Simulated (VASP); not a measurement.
# Si2W (I4/mmm) in VASP: a series of runs

The runs below take Si2W through single point, with LDA.

All numbers are computed with VASP 6.6.1; they aren't measurements. Logs are shortened: lines on timing, memory, paths and dates and some standing lists are left out, and cuts for length are marked.

## Step 1: The cell of the first run

It takes space group I4/mmm (No. 139, tetragonal). Conventional cell: a = 3.114 Å, b = 3.114 Å, c = 9.113 Å, α = 90.00°, β = 90.00°, γ = 90.00°. Si (site symmetry 4mm) has 5 W at 2.67 to 3.05 Å and 9 Si at 2.69 to 3.11 Å within 3.5 Å. Within 3.5 Å of W (site symmetry 4/mmm) lie 10 Si at 2.67 to 3.05 Å and 4 W at 3.11 Å.

## Step 2: Single point, LDA (14.72 Å³/atom)

File INCAR:

```
SYSTEM = Si2W
  PREC = Accurate
  ENCUT = 520
  EDIFF = 1E-6
  ISMEAR = 0
  SIGMA = 0.15
  LREAL = .False.
  LASPH = .True.
  NELM = 60
  ALGO = Normal
  ISIF = 2
  LWAVE = .False.
  LCHARG = .False.
  NBANDS = 18
```

File KPOINTS:

```
Automatic mesh
0
Gamma
  20 20 20
  0 0 0
```

File POSCAR:

```
Si2W
1.0
   -1.5567946912      1.5567946912      4.5564267021
    1.5567946912     -1.5567946912      4.5564267021
    1.5567946912      1.5567946912     -4.5564267021
Si W
2 1
Direct
    0.3346644983      0.3346644983      0.0000000000
    0.6653355017      0.6653355017      0.0000000000
    0.0000000000      0.0000000000      0.0000000000
```

Potentials or basis: VASP PAW LDA potentials, release 64 (Si, W_sv).

The run is started by

```console
$ cat potpaw_LDA.64/Si/POTCAR potpaw_LDA.64/W_sv/POTCAR > POTCAR
$ mpirun -np 1 vasp_std > vasp.out
```

OUTCAR:

```text
SYSTEM = Si2W
   PREC = Accurate
   ENCUT = 520
   EDIFF = 1E-6
   ISMEAR = 0
   LREAL = .False.
   LASPH = .True.
   NELM = 60
   ISIF = 2

 ion  position               nearest neighbor table
   1  0.335  0.335  0.000-   3 2.67   3 2.67   3 2.67   3 2.67   2 2.69   2 2.69   2 2.69   2 2.69
                             2 3.01   3 3.05
   2  0.665  0.665  0.000-   3 2.67   3 2.67   3 2.67   3 2.67   1 2.69   1 2.69   1 2.69   1 2.69
                             1 3.01   3 3.05
   3  0.000  0.000  0.000-   2 2.67   2 2.67   2 2.67   1 2.67   2 2.67   1 2.67   1 2.67   1 2.67
                             1 3.05   2 3.05

  LATTYP: Found a body centered tetragonal cell.
 ALAT       =     3.1135893824
 C/A-ratio  =     2.9267999999

  Lattice vectors:

 A1 = (  -1.5567946912,   1.5567946912,   4.5564267021)
 A2 = (   1.5567946912,  -1.5567946912,   4.5564267021)
 A3 = (   1.5567946912,   1.5567946912,  -4.5564267021)

Analysis of symmetry for initial positions (statically):
=====================================================================
 Subroutine PRICEL returns:
 Original cell was already a primitive cell.

 Routine SETGRP: Setting up the symmetry group for a
 body centered tetragonal supercell.

 Subroutine GETGRP returns: Found 16 space group operations
 (whereof 16 operations were pure point group operations)
 out of a pool of 16 trial point group operations.

The static configuration has the point symmetry D_4h.

Analysis of symmetry for dynamics (positions and initial velocities):
=====================================================================
 Subroutine PRICEL returns:
 Original cell was already a primitive cell.

 Routine SETGRP: Setting up the symmetry group for a
 body centered tetragonal supercell.

 Subroutine GETGRP returns: Found 16 space group operations
 (whereof 16 operations were pure point group operations)
 out of a pool of 16 trial point group operations.

The dynamic configuration has the point symmetry D_4h.

 Subroutine INISYM returns: Found 16 space group operations
 (whereof 16 operations are pure point group operations),
 and found     1 'primitive' translations

----------------------------------------------------------------------------------------

                                     Primitive cell

  volume of cell :      44.1720

  direct lattice vectors                    reciprocal lattice vectors
    -1.556794691  1.556794691  4.556426702     0.000000000  0.321172729  0.109735113
     1.556794691 -1.556794691  4.556426702     0.321172729  0.000000000  0.109735113
     1.556794691  1.556794691 -4.556426702     0.321172729  0.321172729  0.000000000

  length of vectors
     5.060458844  5.060458844  5.060458844     0.339401999  0.339401999  0.454206830

  position of ions in fractional coordinates (direct lattice)
     0.334664498  0.334664498  0.000000000
     0.665335502  0.665335502  0.000000000
     0.000000000  0.000000000  0.000000000

  ion indices of the primitive-cell ions
   primitive index   ion index
                 1           1
                 2           2
                 3           3

----------------------------------------------------------------------------------------

 KPOINTS: Automatic mesh

Automatic generation of k-mesh.
 Grid dimensions read from file:
 generate k-points for:   20   20   20

 Generating k-lattice:

  Cartesian coordinates                     Fractional coordinates (reciprocal lattice)
     0.000000000  0.016058636  0.005486756     0.050000000  0.000000000 -0.000000000
     0.016058636  0.000000000  0.005486756     0.000000000  0.050000000 -0.000000000
     0.016058636  0.016058636  0.000000000     0.000000000  0.000000000  0.050000000

  Length of vectors
     0.016970100  0.016970100  0.022710341

  Shift w.r.t. Gamma in fractional coordinates (k-lattice)
     0.000000000  0.000000000  0.000000000

 Subroutine IBZKPT returns following result:
 ===========================================

 Found    641 irreducible k-points:

 Following reciprocal coordinates:
            Coordinates               Weight
  0.000000  0.000000  0.000000      1.000000
  0.050000  0.000000  0.000000      8.000000
  0.100000  0.000000  0.000000      8.000000
  0.150000  0.000000  0.000000      8.000000
  0.200000  0.000000  0.000000      8.000000
  0.250000  0.000000  0.000000      8.000000
[... 16 lines left out ...]
 -0.400000  0.050000  0.000000     16.000000
 -0.350000  0.050000  0.000000     16.000000
 [... further k-points ...]
   k-points           NKPTS =    641   k-points in BZ     NKDIM =    641   number of bands    NBANDS=     18
   number of dos      NEDOS =    301   number of ions     NIONS =      3
   total plane-waves  NPLWV =  64000
   dimension x,y,z NGX =    40 NGY =   40 NGZ =   40
   dimension x,y,z NGXF=    80 NGYF=   80 NGZF=   80
   ions per type =               2   1
   NGX,Y,Z   is equivalent  to a cutoff of  13.14, 13.14, 13.14 a.u.
   NGXF,Y,Z  is equivalent  to a cutoff of  26.28, 26.28, 26.28 a.u.
 SYSTEM =  Si2W
   PREC   = accura    normal or accurate (medium, high low for compatibility)
   ISTART =      0    job   : 0-new  1-cont  2-samecut
   ICHARG =      2    charge: 1-file 2-atom 10-const
   ISPIN  =      1    spin polarized calculation?
   LNONCOLLINEAR =      F non collinear calculations
   LSORBIT =      F    spin-orbit coupling
   LASPH  =      T    aspherical Exc in radial PAW
   ENCUT  =  520.0 eV  38.22 Ry    6.18 a.u.   9.41  9.41  9.41*2*pi/ulx,y,z
   NELM   =     60;   NELMIN=  2; NELMDL= -5     # of ELM steps
   EDIFF  = 0.1E-05   stopping-criterion for ELM
   LREAL  =      F    real-space projection
   EDIFFG = 0.1E-04   stopping-criterion for IOM
   NSW    =      0    number of steps for IOM
   IBRION =     -1    ionic relax: 0-MD 1-quasi-New 2-CG
   NFREE  =      0    steps in history (QN), initial steepest desc. (CG)
   ISIF   =      2    stress and relaxation
   ISYM   =      2    0-nonsym 1-usesym 2-fastsym
   POTIM  = 0.5000    time-step for ionic-motion
   TEBEG  =    0.0;   TEEND  =   0.0 temperature during run
   PSTRESS=    0.0 pullay stress
   NELECT =      22.0000    total number of electrons
   NUPDOWN=      -1.0000    fix difference up-down
   EMIN   =  10.00;   EMAX   =-10.00  energy-range for DOS
   EFERMI =   0.00;   METHOD = LEGACY
   ISMEAR =     0;   SIGMA  =   0.15  broadening in eV -4-tet -1-fermi 0-gaus
   EFERMI_NEDOS =   21; number of points for ismear=-14 and -15
   IALGO  =     38    algorithm
   IMIX   =      4    mixing-type and parameters
     AMIX     =   0.40;   BMIX     =  1.00
     AMIX_MAG =   1.60;   BMIX_MAG =  1.00
  volume/ion in A,a.u.               =      14.72        99.36
  Fermi-wavevector in a.u.,A,eV,Ry     =   1.297677  2.452254 22.911753  1.683966
  Thomas-Fermi vector in A             =   2.429054
   LORBIT       =      0    0 simple, 1 ext, 2 COOP (PROOUT), +10 PAW based schemes
   GGA     = CA    functional components
   LHFCALC =     F    Hartree Fock is set to
   AEXX    =    0.0000 exact exchange contribution
   IVDW    =     0    specifies the selected vdW correction
   LEPSILON=     F    determine dielectric tensor
   LRPA    =     F    only Hartree local field effects (RPA)
 non-spin polarized calculation
 Gauss-broadening in eV      SIGMA  =   0.15
  energy-cutoff  :      520.00
  volume of cell :       44.17
 maximum number of plane-waves:      1206
 NGX is ok and might be reduce to    40

 number of electron      22.0000000 magnetization

 Free energy of the ion-electron system (eV)
  ---------------------------------------------------
  ext. energy  EPLUGINS =         0.00000000
  ---------------------------------------------------
  free energy    TOTEN  =       -26.21235498 eV

  energy without entropy =      -26.19778590  energy(sigma->0) =      -26.20507044

 E-fermi :  10.7292     XC(G=0): -12.2398

 val. band max:       10.7291492197   @ k =  -0.4000   0.5000   0.2500
 cond. band min:      10.7293283919   @ k =  -0.4500  -0.4500   0.3000
 fundamental gap:      0.0001791721
 Fermi energy:        10.7292366389

 k-point     1 :       0.0000    0.0000    0.0000
  band No.  band energies     occupation
      1     -62.8922      2.00000
      2     -27.4945      2.00000
      3     -27.2104      2.00000
      4     -27.2104      2.00000
      5      -2.6584      2.00000
      6       3.9439      2.00000
[... 10 lines left out ...]
     17      15.2152      0.00000
     18      15.2152      0.00000

 k-point     2 :       0.0500    0.0000    0.0000
  band No.  band energies     occupation
      1     -62.8919      2.00000
      2     -27.4937      2.00000
      3     -27.2174      2.00000
      4     -27.2097      2.00000
      5      -2.6116      2.00000
      6       3.9139      2.00000
[... 10 lines left out ...]
     17      15.3742      0.00000
     18      15.7990      0.00000

 k-point     3 :       0.1000    0.0000    0.0000
  band No.  band energies     occupation
      1     -62.8911      2.00000
      2     -27.4915      2.00000
      3     -27.2380      2.00000
      4     -27.2079      2.00000
      5      -2.4720      2.00000
      6       3.8421      2.00000
[... 10 lines left out ...]
     17      15.8605      0.00000
     18      16.7926      0.00000

 k-point     4 :       0.1500    0.0000    0.0000
  band No.  band energies     occupation
      1     -62.8898      2.00000
      2     -27.4881      2.00000
      3     -27.2700      2.00000
      4     -27.2050      2.00000
      5      -2.2421      2.00000
      6       3.7542      2.00000
[... 375 lines left out ...]
      4     -27.1919      2.00000
      5       0.6960      2.00000
      6       2.0974      2.00000
[... 10 lines left out ...]
     17      17.2195      0.00000
     18      18.0442      0.00000

 k-point    23 :      -0.4000    0.0500    0.0000
  band No.  band energies     occupation
      1     -62.8814      2.00000
      2     -27.4670      2.00000
      3     -27.4653      2.00000
      4     -27.1937      2.00000
      5       0.0636      2.00000
      6       2.6733      2.00000
[... 10 lines left out ...]
     17      17.3090      0.00000
     18      18.4168      0.00000

 k-point    24 :      -0.3500    0.0500    0.0000
  band No.  band energies     occupation
      1     -62.8827      2.00000
      2     -27.4690      2.00000
      3     -27.4359      2.00000
      4     -27.1966      2.00000
      5      -0.5282      2.00000
      6       3.1560      2.00000
[... 10 lines left out ...]
     17      17.5047      0.00000
     18      18.6969      0.00000

 [... further k-points ...]

------------------------ aborting loop because EDIFF is reached ----------------------------------------

  FORCE on cell =-STRESS in cart. coord.  units (eV):
  Direction    XX          YY          ZZ          XY          YZ          ZX
  --------------------------------------------------------------------------------------
  -------------------------------------------------------------------------------------
  Total       -1.1021351     -1.1021351    -12.0849081      0.0000000      0.0000000      0.0000000
  in kB      -39.9759101    -39.9759101   -438.3357278      0.0000000      0.0000000      0.0000000
  external PRESSURE =    -172.7625160 kB  Pullay stress =       0.0000000 kB

 VOLUME and BASIS-vectors are now :
 -----------------------------------------------------------------------------
  energy-cutoff  :      520.00
  volume of cell :       44.17
      direct lattice vectors                 reciprocal lattice vectors
    -1.556794691  1.556794691  4.556426702     0.000000000  0.321172729  0.109735113
     1.556794691 -1.556794691  4.556426702     0.321172729  0.000000000  0.109735113
     1.556794691  1.556794691 -4.556426702     0.321172729  0.321172729  0.000000000

 POSITION                                       TOTAL-FORCE (eV/Angst)
 -----------------------------------------------------------------------------------
      0.00000      0.00000      3.04975         0.000000      0.000000      0.743682
      0.00000      0.00000      6.06310         0.000000      0.000000     -0.743682
      0.00000      0.00000      0.00000        -0.000000     -0.000000      0.000000
 -----------------------------------------------------------------------------------
    total drift:                               -0.000000     -0.000000     -0.000000

  FREE ENERGIE OF THE ION-ELECTRON SYSTEM (eV)
  ---------------------------------------------------
  free  energy   TOTEN  =       -26.2123549792 eV

  energy  without entropy=      -26.1977859032  energy(sigma->0) =      -26.20507044
```

Run time: 30 min. Hardware: 1 thread of Intel Xeon 8259CL, shared host; peak memory 0.55 GiB.

Results:

| Property | Result |
| --- | --- |
| Free energy | -26.2124 eV |
| Pressure | -17.3 GPa |
| Largest force | 0.744 eV/Å |
| Band gap on the k mesh | zero (bands 11 and 12 overlap by 2.55 eV) |

Forces on the atoms (eV/Å):
```
Si   0.000  0.000  0.744
Si   0.000  0.000 -0.744
W    0.000  0.000  0.000
```

Caveat: the stress differs along the axes, from -44 to -4 GPa; spin-orbit coupling is left out, which moves the levels of the heavy elements.

## Step 3: Single point, LDA (14.72 Å³/atom)

File INCAR:

```
ALGO = Normal ; EDIFF = 1E-7
ENCUT = 520 ; ISIF = 2
ISMEAR = 0 ; LASPH = T
LCHARG = F ; LREAL = F
LWAVE = F ; NBANDS = 18
NELM = 80 ; PREC = Accurate
SIGMA = 0.15
```

File KPOINTS:

```
k-points
0
Gamma
  20 20 20
```

File POSCAR:

```
Si2W
1.0
   -1.6210448090      1.6210448090      4.2023965628
    1.6210448090     -1.6210448090      4.2023965628
    1.6210448090      1.6210448090     -4.2023965628
Si W
2 1
Direct
    0.3346644983      0.3346644983      0.0000000000
    0.6653355017      0.6653355017      0.0000000000
    0.0000000000      0.0000000000      0.0000000000
```

Potentials or basis: VASP PAW LDA potentials, release 64 (Si, W_sv).

The run is started by

```console
$ cat potpaw_LDA.64/Si/POTCAR potpaw_LDA.64/W_sv/POTCAR > POTCAR
$ mpirun -np 1 vasp_std > vasp.out
```

Run time: 25 min. Hardware: 1 thread of Intel Xeon 8259CL, shared host; peak memory 0.53 GiB.

It converged, with:

| Property | Result |
| --- | --- |
| Free energy | -26.9023 eV |
| Pressure | -20.8 GPa |
| Largest force | 0.386 eV/Å |
| Band gap on the k mesh | zero (bands 11 and 12 overlap by 1.43 eV) |

Forces on the atoms (eV/Å):
```
Si   0.000  0.000  0.386
Si   0.000  0.000 -0.386
W    0.000  0.000  0.000
```

Stress tensor (GPa, compression positive):
```
-14.41   0.00   0.00
  0.00 -14.41   0.00
  0.00   0.00 -33.48
```

Levels at points of the mesh, in eV from the Fermi level:
| k point | band 7 | band 8 | band 9 | band 10 | band 11 | band 12 | band 13 | band 14 | band 15 | band 16 |
| --- | --- | --- | --- | --- | --- | --- | --- | --- | --- | --- |
| (0.00, 0.00, 0.00) | -4.51 | -3.02 | -2.31 | -2.31 | 0.86 | 2.64 | 3.30 | 3.30 | 3.38 | 3.54 |
| (0.50, 0.00, 0.00) | -5.55 | -4.58 | -2.59 | -2.22 | -0.18 | 2.58 | 3.00 | 3.15 | 3.25 | 5.45 |
| (0.50, 0.50, 0.00) | -5.44 | -5.42 | -4.50 | -3.25 | -1.54 | 2.00 | 2.59 | 2.83 | 2.94 | 4.17 |
| (0.50, 0.50, 0.50) | -3.36 | -2.22 | -0.51 | -0.51 | -0.38 | -0.38 | 0.96 | 3.13 | 3.52 | 5.91 |

Caveat: the stress differs along the axes, from -33 to -14 GPa; spin-orbit coupling is left out, which moves the levels of the heavy elements.

## Step 4: Single point, LDA (14.72 Å³/atom)

File INCAR:

```
  PREC = Accurate
  ENCUT = 520
  EDIFF = 1E-7
  ISMEAR = 0
  SIGMA = 0.15
  LREAL = False
  LASPH = True
  NELM = 100
  ALGO = Normal
  ISIF = 2
  LWAVE = False
  LCHARG = False
  GGA = CA
  NBANDS = 18
```

File KPOINTS:

```
Automatic mesh
0
Gamma
  20 20 20
```

File POSCAR:

```
Si2W
1.0
   -1.5886007570      1.5886007570      4.3758007850
    1.5886007570     -1.5886007570      4.3758007850
    1.5886007570      1.5886007570     -4.3758007850
Si W
2 1
Direct
    0.3346644983      0.3346644983      0.0000000000
    0.6653355017      0.6653355017      0.0000000000
    0.0000000000      0.0000000000      0.0000000000
```

The run is started by

```console
$ cat potpaw_LDA.64/Si/POTCAR potpaw_LDA.64/W_sv/POTCAR > POTCAR
$ mpirun -np 1 vasp_std > vasp.out
```

It took 30 min on 1 thread of Intel Xeon 8259CL, shared host; peak memory 0.55 GiB.

The run converged. Its results:

* Free energy: -26.6148 eV
* Pressure: -19.4 GPa
* Largest force: 0.562 eV/Å
* Band gap on the k mesh: zero (bands 11 and 12 overlap by 2.00 eV)

Forces in eV/Å, atoms in the order of the input:
```
Si   0.000  0.000  0.562
Si   0.000  0.000 -0.562
W    0.000  0.000  0.000
```

Stress tensor (GPa, compression positive):
```
 -8.85   0.00   0.00
  0.00  -8.85   0.00
  0.00   0.00 -40.59
```

Levels at points of the mesh, in eV from the Fermi level:
```csv
k point,band 7,band 8,band 9,band 10,band 11,band 12,band 13,band 14,band 15,band 16
"(0.00, 0.00, 0.00)",-5.19,-3.11,-2.05,-2.05,1.18,2.83,3.10,3.45,3.69,3.69
"(0.50, 0.00, 0.00)",-5.78,-4.66,-2.74,-1.92,-0.01,2.36,2.59,3.19,3.36,5.89
"(0.50, 0.50, 0.00)",-5.37,-5.35,-4.38,-3.59,-1.49,1.58,2.19,2.31,3.16,4.02
"(0.50, 0.50, 0.50)",-3.37,-2.28,-0.54,-0.54,0.02,0.02,1.25,2.16,3.41,5.71
```

Caveat: the stress differs along the axes, from -41 to -9 GPa; spin-orbit coupling is left out, which moves the levels of the heavy elements.

## Step 5: The runs side by side

| cell | gap on the mesh (eV) | pressure (GPa) | largest force (eV/Å) |
| --- | --- | --- | --- |
| a = 5.060 Å, angles 144.2, 144.2, 51.6°, 3 atoms | none | -17.3 | 0.74 |
| a = 4.787 Å, angles 140.4, 140.4, 57.2°, 3 atoms | none | -20.8 | 0.39 |
| a = 4.919 Å, angles 142.3, 142.3, 54.4°, 3 atoms | none | -19.4 | 0.56 |

Alike in all rows: task single point; level LDA; potentials or basis VASP PAW LDA potentials, release 64 (Si, W_sv); no spin polarisation; k mesh 20 × 20 × 20; cutoff (eV) 520; smearing gaussian 0.15 eV.

Caveats: spin-orbit coupling is left out, which moves the levels of the heavy elements; the stress differs along the axes, from -44 to -4 GPa (at least some runs); the stress differs along the axes, from -33 to -14 GPa (at least some runs); the stress differs along the axes, from -41 to -9 GPa (at least some runs).

Total energies depend on the potentials used, so only differences within one code and one set of settings carry meaning.
